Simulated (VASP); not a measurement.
Runs of VASP 6.6.1 on InP. The structure is that of space group P-6m2 (No. 187), or close to it. The cells are those of the table. 

```csv
level,potentials or basis,cell,gap on the mesh (eV)
LDA,"VASP PAW LDA potentials, release 64 (In_d, P)","a = 4.278, b = 4.278, c = 28.000 Å, angles 90.0, 90.0, 120.0°, 2 atoms",0.07
RPBE,"VASP PAW PBE potentials, release 64 (In_d, P)","a = 4.345, b = 4.345, c = 28.000 Å, angles 90.0, 90.0, 120.0°, 2 atoms",0.05
LDA,"VASP PAW LDA potentials, release 64 (In_d, P)","a = 4.079, b = 4.079, c = 28.000 Å, angles 90.0, 90.0, 120.0°, 2 atoms",(b)
LDA,"VASP PAW LDA potentials, release 64 (In_d, P)","a = 4.212, b = 4.212, c = 28.000 Å, angles 90.0, 90.0, 120.0°, 2 atoms",0.40
LDA,"VASP PAW LDA potentials, release 64 (In_d, P)","a = 3.879, b = 3.879, c = 28.000 Å, angles 90.0, 90.0, 120.0°, 2 atoms",(a)
```

Alike in all rows: task single point; no spin polarisation; k mesh 9 × 9 × 1; cutoff (eV) 400; smearing gaussian 0.02 eV.

Problem. Fill in the values left out.

Solution. (a) 2.22; (b) 1.10.

Caveats: spin-orbit coupling is left out, which moves the levels of the heavy elements; semilocal functionals underestimate gaps, and a narrow one can read as zero (at least some runs).

A k mesh can miss the band edges, and the runs leave out spin-orbit coupling on In.

Wall time of the runs with 2 atoms in the input: LDA single point (4 runs), 96 s to 2.5 min each; RPBE single point, 2.8 min. They ran on one MPI rank of Intel Xeon 8481C. Launch command: `mpirun -np 1 vasp_std > vasp.out`. Each time covers all that its run computed. The hosts were shared with other jobs, which can slow a run.
